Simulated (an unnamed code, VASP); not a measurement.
**SnO2 in VASP and in the unnamed code**

Contents of INCAR:

```
ALGO = Normal
EDIFF = 1E-7
ENCUT = 520
GGA = CA
ISIF = 2
ISMEAR = 0
LASPH = True
LCHARG = False
LREAL = False
LWAVE = False
NBANDS = 35
NELM = 80
PREC = Accurate
SIGMA = 0.05
```

KPOINTS

```
k-points
0
Gamma
  6 6 8
```

POSCAR

```
SnO2
1.0
    4.7201335122      0.0000000000      0.0000000000
    0.0000000000      4.7206343096      0.0000000000
    0.0000000000      0.0000000000      3.1888226875
Sn O
2 4
Direct
    0.4956629379      0.4949908701      0.5000000000
    0.0043459583     -0.0050168105      0.0000000000
    0.2496472974      0.3650725611      0.0000000000
    0.7817067771      0.1721228694      0.5000000000
    0.2503196986      0.8650441524      0.5000000000
    0.7182602189      0.6721512780      0.0000000000
```

Input for the unnamed code:

```yaml
crystal:
  lattice:
    - [4.7201335122, 0.0, 0.0]
    - [0.0, 4.7206343096, 0.0]
    - [0.0, 0.0, 3.1888226875]
  atoms:
    - { symbol: Sn, position: [0.4956629379, 0.4949908701, 0.5] }
    - { symbol: Sn, position: [0.0043459583, -0.0050168105, 0.0] }
    - { symbol: O, position: [0.2496472974, 0.3650725611, 0.0] }
    - { symbol: O, position: [0.7817067771, 0.1721228694, 0.5] }
    - { symbol: O, position: [0.2503196986, 0.8650441524, 0.5] }
    - { symbol: O, position: [0.7182602189, 0.672151278, 0.0] }
basis:
  ecutwfc: 520.0
kpoints:
  mp_grid: { grid: [6, 6, 8] }
hamiltonian:
  xc: lda
  pseudopotentials: { kind: paw, paw: { folder: soft_1 } }
scf:
  occupations: { method: gaussian, width: 0.05 }
output:
  forces: true
  stress: true
  eigenvalues: true
```

Change from the starting cell: mode 4 frozen in at -0.269 Å and mode 7 at -0.116 Å (largest displacements).

Alike in both runs: task single point; functional LDA; k mesh 6 × 6 × 8; occupations gaussian, width 0.05 eV; no spin polarisation.

```csv
,VASP,unnamed code
version,VASP 6.6.1,unnamed code
potentials or method,"VASP PAW LDA potentials, release 64 (Sn_d, O)","scalar-relativistic, plane waves, PAW"
plane-wave cutoff (eV),520,520
valence electrons in the cell,52,52
```

The unnamed code gave:

```
gap on the k mesh at the Fermi level (eV)                     : 1.42
least direct gap on the mesh (eV)                             : 1.46
pressure (GPa)                                                : -3.9
traceless stress, the component that is largest in VASP (GPa) : -0.87
rms of the force components (eV/Å)                            : 0.298
```

**Question.** Which values does VASP return?

**Answer.** gap on the k mesh at the Fermi level (eV): 1.44; least direct gap on the mesh (eV): 1.47; pressure (GPa): -2.7; traceless stress, the component that is largest in VASP (GPa): -0.97; rms of the force components (eV/Å): 0.290.

The unnamed code warns that its potentials were made for another functional, while VASP's fit it. LDA's correlation is that of Perdew and Zunger in VASP and of Perdew and Wang (1992) in the unnamed code. Atom by atom the forces differ by 0.016 eV/Å (rms over components).

How long it took:

|  | VASP | unnamed code |
| --- | --- | --- |
| wall time | not given | 12 s |
| run on | 1 core | 2 threads |
| processor | Intel Xeon 8259CL | Intel Xeon Platinum 8375C (Ice Lake) |
| launch command | `mpirun -np 1 vasp_std > vasp.out` | `dft run input.yaml --threads 2 --pin off --max-ram 4096MiB --backend cpu --events-out ev --progress --plain --runs-dir out` |

Each run was timed once on a host shared with other jobs, which can slow it. A time includes anything else that the run computed. The unnamed code was a development build.
